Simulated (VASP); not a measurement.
# NdAgO4 (F-43m) in VASP: further runs

The runs below take NdAgO4 through single point, relaxation of cell and atoms, with PBE.

All numbers are computed with VASP 6.6.1; they aren't measurements. Logs are shortened: lines on timing, memory, paths and dates and some standing lists are left out, and cuts for length are marked.

## Step 1: The cell of the first run

The structure is cubic, space group F-43m (No. 216). The conventional cell has a = 6.589 Å, b = 6.589 Å, c = 6.589 Å, α = 90.00°, β = 90.00°, γ = 90.00°. Within 3.6 Å of Nd (site symmetry -43m) lie 12 O at 2.73 Å and 4 Ag at 2.85 Å. Within 3.6 Å of Ag (site symmetry -43m) lie 12 O at 2.73 Å and 4 Nd at 2.85 Å. O (site symmetry 3m) has 6 O at 2.31 to 2.35 Å and 3 Nd at 2.73 Å and 3 Ag at 2.73 Å within 3.0 Å.

The cell was built from a structure type or drawn by symmetry, and may not be a known phase.

## Step 2: Single point, PBE, collinear spin

File INCAR:

```
SYSTEM = NdAgO4
  ALGO = Normal
  EDIFF = 1E-6
  ENCUT = 600
  GGA = PE
  GGA_COMPAT = .FALSE.
  ISIF = 2
  ISMEAR = 0
  ISPIN = 2
  LASPH = .TRUE.
  LCHARG = .FALSE.
  LMAXMIX = 6
  LORBIT = 11
  LREAL = .FALSE.
  LWAVE = .FALSE.
  MAGMOM = 0 1 0 0 0 0
  NBANDS = 36
  NELM = 200
  PREC = Accurate
  SIGMA = 0.1
```

File KPOINTS:

```
k-points
0
G
  4 4 4
  0 0 0
```

File POSCAR:

```
NdAgO4
1.0
    0.0000000000      3.2947299198      3.2947299198
    3.2947299198      0.0000000000      3.2947299198
    3.2947299198      3.2947299198      0.0000000000
Nd Ag O
1 1 4
Direct
    0.7500000000      0.7500000000      0.7500000000
    0.0000000000      0.0000000000      0.0000000000
    0.3762013853      0.3762013853      0.8713958441
    0.8713958441      0.3762013853      0.3762013853
    0.3762013853      0.3762013853      0.3762013853
    0.3762013853      0.8713958441      0.3762013853
```

Potentials or basis: VASP PAW PBE potentials, release 64 (Nd_3, Ag, O), 4f in core.

Started as:

```
cat potpaw_PBE.64/Nd_3/POTCAR potpaw_PBE.64/Ag/POTCAR potpaw_PBE.64/O/POTCAR > POTCAR
mpirun -np 1 vasp_std > vasp.out
```

OUTCAR:

```text
SYSTEM = NdAgO4
   EDIFF = 1E-6
   ENCUT = 600
   GGA = PE
   ISIF = 2
   ISMEAR = 0
   ISPIN = 2
   LASPH = .TRUE.
   LORBIT = 11
   LREAL = .FALSE.
   NELM = 200
   PREC = Accurate

 ion  position               nearest neighbor table
   1  0.750  0.750  0.750-   3 2.73   6 2.73   3 2.73   4 2.73   4 2.73   6 2.73   5 2.73   5 2.73
                             5 2.73   3 2.73   4 2.73   6 2.73   2 2.85   2 2.85   2 2.85   2 2.85
   2  0.000  0.000  0.000-   3 2.73   4 2.73   6 2.73   4 2.73   5 2.73   6 2.73   3 2.73   4 2.73
                             5 2.73   3 2.73   5 2.73   6 2.73   1 2.85   1 2.85   1 2.85   1 2.85
   3  0.376  0.376  0.871-   1 2.73   1 2.73   1 2.73   2 2.73   2 2.73   2 2.73
   4  0.871  0.376  0.376-   1 2.73   1 2.73   1 2.73   2 2.73   2 2.73   2 2.73
   5  0.376  0.376  0.376-   1 2.73   1 2.73   1 2.73   2 2.73   2 2.73   2 2.73
   6  0.376  0.871  0.376-   1 2.73   1 2.73   1 2.73   2 2.73   2 2.73   2 2.73

  LATTYP: Found a face centered cubic cell.
 ALAT       =     6.5894598396

  Lattice vectors:

 A1 = (   0.0000000000,   3.2947299198,   3.2947299198)
 A2 = (   3.2947299198,   0.0000000000,   3.2947299198)
 A3 = (   3.2947299198,   3.2947299198,   0.0000000000)

Analysis of symmetry for initial positions (statically):
=====================================================================
 Subroutine PRICEL returns:
 Original cell was already a primitive cell.

 Routine SETGRP: Setting up the symmetry group for a
 face centered cubic supercell.

 Subroutine GETGRP returns: Found 24 space group operations
 (whereof 24 operations were pure point group operations)
 out of a pool of 48 trial point group operations.

The static configuration has the point symmetry T_d .

Analysis of symmetry for dynamics (positions and initial velocities):
=====================================================================
 Subroutine PRICEL returns:
 Original cell was already a primitive cell.

 Routine SETGRP: Setting up the symmetry group for a
 face centered cubic supercell.

 Subroutine GETGRP returns: Found 24 space group operations
 (whereof 24 operations were pure point group operations)
 out of a pool of 48 trial point group operations.

The dynamic configuration has the point symmetry T_d .

Analysis of structural, dynamic, and magnetic symmetry:
=====================================================================
 Subroutine PRICEL returns:
 Original cell was already a primitive cell.

 Routine SETGRP: Setting up the symmetry group for a
 face centered cubic supercell.

 Subroutine GETGRP returns: Found 24 space group operations
 (whereof 24 operations were pure point group operations)
[... 133 lines left out ...]

 number of electron      46.0000004 magnetization       0.0040561

 Free energy of the ion-electron system (eV)
  ---------------------------------------------------
  ext. energy  EPLUGINS =         0.00000000
  ---------------------------------------------------
  free energy    TOTEN  =       -28.09967688 eV

  energy without entropy =      -28.08682971  energy(sigma->0) =      -28.09325329

 E-fermi :   4.9075     XC(G=0): -11.8130

 val. band max:        4.8144858604   @ k =   0.5000   0.0000   0.0000
 cond. band min:       4.9870270274   @ k =  -0.2500   0.5000   0.2500
 fundamental gap:      0.1725411670
 Fermi energy:         4.9075269368

 spin component 1

 k-point     1 :       0.0000    0.0000    0.0000
  band No.  band energies     occupation
      1     -32.6428      1.00000
      2     -14.1167      1.00000
      3     -13.7898      1.00000
      4     -13.7898      1.00000
      5     -13.7898      1.00000
      6     -11.3361      1.00000
[... 293 lines left out ...]
     34      15.9331      0.00000
     35      17.7761      0.00000
 Fermi energy:         4.9075269368

 spin component 2

 k-point     1 :       0.0000    0.0000    0.0000
  band No.  band energies     occupation
      1     -32.6428      1.00000
      2     -14.1150      1.00000
      3     -13.7898      1.00000
      4     -13.7898      1.00000
      5     -13.7898      1.00000
      6     -11.3343      1.00000
[... 293 lines left out ...]
     34      15.9331      0.00000
     35      17.7760      0.00000
 [bands above 35 left out]

------------------------ aborting loop because EDIFF is reached ----------------------------------------

  FORCE on cell =-STRESS in cart. coord.  units (eV):
  Direction    XX          YY          ZZ          XY          YZ          ZX
  --------------------------------------------------------------------------------------
  -------------------------------------------------------------------------------------
  Total       -0.1342619     -0.1342619     -0.1342619      0.0000000     -0.0000000      0.0000000
  in kB       -3.0072796     -3.0072796     -3.0072796      0.0000000     -0.0000000      0.0000000
  external PRESSURE =      -3.0072796 kB  Pullay stress =       0.0000000 kB

 VOLUME and BASIS-vectors are now :
 -----------------------------------------------------------------------------
  energy-cutoff  :      600.00
  volume of cell :       71.53
      direct lattice vectors                 reciprocal lattice vectors
     0.000000000  3.294729920  3.294729920    -0.151757507  0.151757507  0.151757507
     3.294729920  0.000000000  3.294729920     0.151757507 -0.151757507  0.151757507
     3.294729920  3.294729920  0.000000000     0.151757507  0.151757507 -0.151757507

 POSITION                                       TOTAL-FORCE (eV/Angst)
 -----------------------------------------------------------------------------------
      4.94209      4.94209      4.94209         0.000000     -0.000000      0.000000
      0.00000      0.00000      0.00000         0.000000     -0.000000      0.000000
      4.11050      4.11050      2.47896        -0.002013     -0.002013      0.002013
      2.47896      4.11050      4.11050         0.002013     -0.002013     -0.002013
      2.47896      2.47896      2.47896         0.002013      0.002013      0.002013
      4.11050      2.47896      4.11050        -0.002013      0.002013     -0.002013
 -----------------------------------------------------------------------------------
    total drift:                               -0.000000     -0.000000     -0.000000

  FREE ENERGIE OF THE ION-ELECTRON SYSTEM (eV)
  ---------------------------------------------------
  free  energy   TOTEN  =       -28.0996768836 eV

  energy  without entropy=      -28.0868297063  energy(sigma->0) =      -28.09325329

 total charge

# of ion       s       p       d       tot
------------------------------------------
    1        2.074   5.861   0.702   8.636
    2        0.258   0.170   9.349   9.777
    3        1.617   3.139   0.000   4.757
    4        1.617   3.139   0.000   4.757
    5        1.617   3.139   0.000   4.757
    6        1.617   3.139   0.000   4.757
--------------------------------------------------
tot          8.802  18.588  10.051  37.440

 magnetization (x)

# of ion       s       p       d       tot
------------------------------------------
    1       -0.000  -0.000  -0.000  -0.000
    2       -0.000  -0.000  -0.000  -0.000
    3        0.000   0.001   0.000   0.001
    4        0.000   0.001   0.000   0.001
    5        0.000   0.001   0.000   0.001
    6        0.000   0.001   0.000   0.001
--------------------------------------------------
tot         -0.000   0.003  -0.000   0.003
```

stdout:

```text
POSCAR found type information on POSCAR NdAgO
 POSCAR found :  3 types and       6 ions
 scaLAPACK will be used
 LDA part: xc-table for (Slater+PW92), standard interpolation
 POSCAR, INCAR and KPOINTS ok, starting setup
 FFT: planning ... GRIDC
 FFT: planning ... GRID_SOFT
 FFT: planning ... GRID
 WAVECAR not read
 entering main loop
```

It took 63 s on 1 thread of AMD EPYC 7R43 (Zen 3), shared host; peak memory 0.27 GiB.

Results:

- Free energy: -28.0997 eV
- Pressure: -0.3 GPa
- Largest force: 0.003 eV/Å
- Band gap on the k mesh: zero (filled and empty bands overlap)
- Net moment: 0.00 μB per cell
- Valence electrons inside the program's atomic spheres: Nd 8.64; Ag 9.78; O 4.76

Forces on the atoms (eV/Å):
```
Nd   0.000  0.000  0.000
Ag   0.000  0.000  0.000
O   -0.002 -0.002  0.002
O    0.002 -0.002 -0.002
O    0.002  0.002  0.002
O   -0.002  0.002 -0.002
```

Caveat: the k points lie up to 0.41 Å⁻¹ apart; the magnetic or orbital state may not be the lowest; spin-orbit coupling is left out, which moves the levels of the heavy elements; the 4f electrons are frozen in the core, so they carry no moment and show no levels. With open d or f shells a metallic result of PBE can be an artefact of self-interaction; +U or a hybrid may open a gap.

## Step 3: Single point, PBE, collinear spin

This run uses another cell than the first one, of 13.39 Å³/atom.

File INCAR:

```
SYSTEM = NdAgO4
PREC = Accurate
ENCUT = 600
EDIFF = 1E-6
ISMEAR = 0
SIGMA = 0.1
LREAL = .FALSE.
LASPH = .TRUE.
NELM = 200
ALGO = Normal
ISIF = 2
LWAVE = .FALSE.
LCHARG = .FALSE.
ISPIN = 2
MAGMOM = 0 1 0 0 0 0
LORBIT = 11
LMAXMIX = 6
GGA = PE
NBANDS = 36
GGA_COMPAT = .FALSE.
```

File KPOINTS:

```
regular mesh
0
G
  4 4 4
  0 0 0
```

File POSCAR:

```
NdAgO4
1.0
    0.0000000000      3.4243940100      3.4243940100
    3.4243940100      0.0000000000      3.4243940100
    3.4243940100      3.4243940100      0.0000000000
Nd Ag O
1 1 4
Direct
    0.2500000000      0.2500000000      0.2500000000
    0.0000000000      0.0000000000      0.0000000000
    0.1239169200      0.6253610300      0.6253610300
    0.6253610300      0.1239169200      0.6253610300
    0.6253610300      0.6253610300      0.1239169200
    0.6253610300      0.6253610300      0.6253610300
```

Potentials or basis: VASP PAW PBE potentials, release 64 (Nd_3, Ag, O), 4f in core.

Started as:

```
cat potpaw_PBE.64/Nd_3/POTCAR potpaw_PBE.64/Ag/POTCAR potpaw_PBE.64/O/POTCAR > POTCAR
mpirun -np 1 vasp_std > vasp.out
```

Run time: 76 s. Hardware: 1 thread of AMD EPYC 7R43 (Zen 3), shared host; peak memory 0.27 GiB.

The run converged. Its results:

- Free energy: -27.7445 eV
- Pressure: -11.3 GPa
- Largest force: 0.300 eV/Å
- Net moment: -0.01 μB per cell
- Valence electrons inside the program's atomic spheres: Nd 8.50; Ag 9.71; O 4.72

Forces on the atoms (eV/Å):
```
Nd   0.000  0.000  0.000
Ag   0.000  0.000  0.000
O   -0.173  0.173  0.173
O    0.173 -0.173  0.173
O    0.173  0.173 -0.173
O   -0.173 -0.173 -0.173
```

Levels at points of the mesh, in eV from the Fermi level:
Spin up:
| k point | band 19 | band 20 | band 21 | band 22 | band 23 | band 24 | band 25 | band 26 | band 27 | band 28 |
| --- | --- | --- | --- | --- | --- | --- | --- | --- | --- | --- |
| (0.00, 0.00, 0.00) | -2.12 | -0.08 | -0.08 | -0.08 | 0.00 | 0.60 | 0.60 | 0.60 | 3.87 | 3.87 |
| (0.50, 0.00, 0.00) | -1.96 | -1.56 | -1.39 | -1.39 | -0.06 | 0.52 | 0.52 | 1.07 | 4.10 | 4.10 |
| (0.50, 0.50, 0.00) | -2.25 | -2.16 | -1.59 | -1.59 | -1.04 | 0.41 | 0.41 | 2.03 | 3.51 | 3.82 |
Spin down:
| k point | band 19 | band 20 | band 21 | band 22 | band 23 | band 24 | band 25 | band 26 | band 27 | band 28 |
| --- | --- | --- | --- | --- | --- | --- | --- | --- | --- | --- |
| (0.00, 0.00, 0.00) | -2.12 | -0.09 | -0.09 | -0.09 | 0.00 | 0.58 | 0.58 | 0.58 | 3.87 | 3.87 |
| (0.50, 0.00, 0.00) | -1.96 | -1.57 | -1.40 | -1.40 | -0.06 | 0.51 | 0.51 | 1.07 | 4.10 | 4.10 |
| (0.50, 0.50, 0.00) | -2.25 | -2.16 | -1.59 | -1.59 | -1.04 | 0.40 | 0.40 | 2.03 | 3.51 | 3.82 |

Caveat: the k points lie up to 0.40 Å⁻¹ apart; the magnetic or orbital state may not be the lowest; spin-orbit coupling is left out, which moves the levels of the heavy elements; the 4f electrons are frozen in the core, so they carry no moment and show no levels.

## Step 4: Single point, PBE

This run uses another cell than the first one, of 11.90 Å³/atom.

File INCAR:

```
ALGO = Normal
EDIFF = 1E-6
ENCUT = 600
GGA = PE
GGA_COMPAT = F
ISIF = 2
ISMEAR = 0
LASPH = T
LCHARG = T
LELF = T
LMAXMIX = 6
LREAL = F
LVHAR = T
LWAVE = F
NBANDS = 32
NELM = 200
PREC = Accurate
SIGMA = 0.1
```

File KPOINTS:

```
k-points
0
Gamma
  10 10 10
```

File POSCAR:

```
NdAgO4
1.0
    0.0000000000      3.2925224657      3.2925224657
    3.2925224657      0.0000000000      3.2925224657
    3.2925224657      3.2925224657      0.0000000000
Nd Ag O
1 1 4
Direct
    0.7500000000      0.7500000000      0.7500000000
    0.0000000000      0.0000000000      0.0000000000
    0.3761232395      0.3761232395      0.8716302816
    0.8716302816      0.3761232395      0.3761232395
    0.3761232395      0.3761232395      0.3761232395
    0.3761232395      0.8716302816      0.3761232395
```

Potentials or basis: VASP PAW PBE potentials, release 64 (Nd_3, Ag, O), 4f in core.

Started as:

```
cat potpaw_PBE.64/Nd_3/POTCAR potpaw_PBE.64/Ag/POTCAR potpaw_PBE.64/O/POTCAR > POTCAR
mpirun -np 1 vasp_std > vasp.out
```

OUTCAR:

```text
EDIFF = 1E-6
   ENCUT = 600
   GGA = PE
   ISIF = 2
   ISMEAR = 0
   LASPH = T
   LREAL = F
   NELM = 200
   PREC = Accurate

 ion  position               nearest neighbor table
   1  0.750  0.750  0.750-   3 2.73   4 2.73   6 2.73   5 2.73   5 2.73   5 2.73   4 2.73   6 2.73
                             6 2.73   3 2.73   4 2.73   3 2.73   2 2.85   2 2.85   2 2.85   2 2.85
   2  0.000  0.000  0.000-   4 2.73   6 2.73   3 2.73   4 2.73   3 2.73   6 2.73   5 2.73   5 2.73
                             5 2.73   3 2.73   4 2.73   6 2.73   1 2.85   1 2.85   1 2.85   1 2.85
   3  0.376  0.376  0.872-   1 2.73   1 2.73   1 2.73   2 2.73   2 2.73   2 2.73
   4  0.872  0.376  0.376-   1 2.73   1 2.73   1 2.73   2 2.73   2 2.73   2 2.73
   5  0.376  0.376  0.376-   1 2.73   1 2.73   1 2.73   2 2.73   2 2.73   2 2.73
   6  0.376  0.872  0.376-   1 2.73   1 2.73   1 2.73   2 2.73   2 2.73   2 2.73

  LATTYP: Found a face centered cubic cell.
 ALAT       =     6.5850449314

  Lattice vectors:

 A1 = (   0.0000000000,   3.2925224657,   3.2925224657)
 A2 = (   3.2925224657,   0.0000000000,   3.2925224657)
 A3 = (   3.2925224657,   3.2925224657,   0.0000000000)

[... 187 lines left out ...]
 fundamental gap:      0.0143531023
 Fermi energy:         4.9066495331

 k-point     1 :       0.0000    0.0000    0.0000
  band No.  band energies     occupation
      1     -32.6235      2.00000
      2     -14.1027      2.00000
      3     -13.7721      2.00000
      4     -13.7721      2.00000
      5     -13.7721      2.00000
      6     -11.3123      2.00000
[... 829 lines left out ...]
     31      10.9375      0.00000
     32      14.2662      0.00000

 [... further k-points ...]

------------------------ aborting loop because EDIFF is reached ----------------------------------------

  FORCE on cell =-STRESS in cart. coord.  units (eV):
  Direction    XX          YY          ZZ          XY          YZ          ZX
  --------------------------------------------------------------------------------------
  -------------------------------------------------------------------------------------
  Total       -0.0960246     -0.0960246     -0.0960246     -0.0000000      0.0000000      0.0000000
  in kB       -2.1551462     -2.1551462     -2.1551462     -0.0000000      0.0000000      0.0000000
  external PRESSURE =      -2.1551462 kB  Pullay stress =       0.0000000 kB

 VOLUME and BASIS-vectors are now :
 -----------------------------------------------------------------------------
  energy-cutoff  :      600.00
  volume of cell :       71.39
      direct lattice vectors                 reciprocal lattice vectors
     0.000000000  3.292522466  3.292522466    -0.151859252  0.151859252  0.151859252
     3.292522466  0.000000000  3.292522466     0.151859252 -0.151859252  0.151859252
     3.292522466  3.292522466  0.000000000     0.151859252  0.151859252 -0.151859252

 POSITION                                       TOTAL-FORCE (eV/Angst)
 -----------------------------------------------------------------------------------
      4.93878      4.93878      4.93878        -0.000000     -0.000000     -0.000000
      0.00000      0.00000      0.00000        -0.000000     -0.000000     -0.000000
      4.10826      4.10826      2.47679        -0.000474     -0.000474      0.000474
      2.47679      4.10826      4.10826         0.000474     -0.000474     -0.000474
      2.47679      2.47679      2.47679         0.000474      0.000474      0.000474
      4.10826      2.47679      4.10826        -0.000474      0.000474     -0.000474
 -----------------------------------------------------------------------------------
    total drift:                               -0.000001     -0.000001     -0.000001

  FREE ENERGIE OF THE ION-ELECTRON SYSTEM (eV)
  ---------------------------------------------------
  free  energy   TOTEN  =       -28.1187836039 eV

  energy  without entropy=      -28.1086711514  energy(sigma->0) =      -28.11372738
```

Run time: 2.6 min. Hardware: 1 thread of AMD EPYC 7R43 (Zen 3), shared host; peak memory 0.28 GiB.

What came out:

```yaml
Free_energy: -28.1188 eV
Pressure: -0.2 GPa
Band_gap_on_the_k_mesh: zero (bands 23 and 24 overlap by 0.34 eV)
```

Levels at points of the mesh, in eV from the Fermi level:
| k point | band 20 | band 21 | band 22 | band 23 | band 24 | band 25 | band 26 | band 27 |
| --- | --- | --- | --- | --- | --- | --- | --- | --- |
| (0.00, 0.00, 0.00) | -0.10 | -0.10 | -0.10 | 0.33 | 0.72 | 0.72 | 0.72 | 4.37 |
| (0.50, 0.00, 0.00) | -1.78 | -1.52 | -1.52 | -0.07 | 0.64 | 0.64 | 1.19 | 4.55 |
| (0.50, 0.50, 0.00) | -2.42 | -1.85 | -1.85 | -1.19 | 0.50 | 0.50 | 2.32 | 3.89 |

Caveat: spin-orbit coupling is left out, which moves the levels of the heavy elements; the 4f electrons are frozen in the core, so they carry no moment and show no levels; the run has no spin polarisation.

(Part 1 of 2 ends here.)
